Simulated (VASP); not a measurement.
VAu:

```
V Au
1.0
     1.41040    0.81430    4.61109
    -1.41040    0.81430    4.61109
     0.00000   -1.62859    4.61109
V Au
1 1
Direct
  0.50000 0.50000 0.50000
  0.00000 0.00000 0.00000
```

Base run:

* Program: VASP 6.6.1
* Functional: PBEsol
* Potentials or basis: VASP PAW PBE potentials, release 64 (V_sv, Au)
* Cutoff: 500 eV
* k mesh: 14 × 14 × 14
* Occupations: fermi-dirac, width 0.05 eV
* Spin: collinear spin, ferromagnetic start
* Starting moments: [1.6, 0.0] μB
* Fixed moment: 1.6 μB

Its results: pressure -5.0 GPa; site moments V +1.27; Au +0.10 μB.

The run is repeated on the same cell with these changes: fixed moment from 1.6 μB to 0.2 μB; moments at the start from [1.6, 0.0] to [0.2, 0.0]. What comes out?

Pressure -9.2 GPa; site moments V +0.16; Au +0.01 μB.

Caveats: the cell stands under tension; the PAW data sets were made with another functional, which shifts forces and pressure a little; the total moment is fixed, so each spin has its own Fermi level and the state may be an excited one.

Time and hardware: of two timed runs behind this (PBEsol single point; inputs of 2 atoms), the shorter took 10 min of wall time and the longer 16 min, on one MPI rank of Intel Xeon Platinum 8259CL (Skylake/Cascade Lake) or Intel Xeon Platinum 8488C (Sapphire Rapids). The hosts were shared with other jobs.
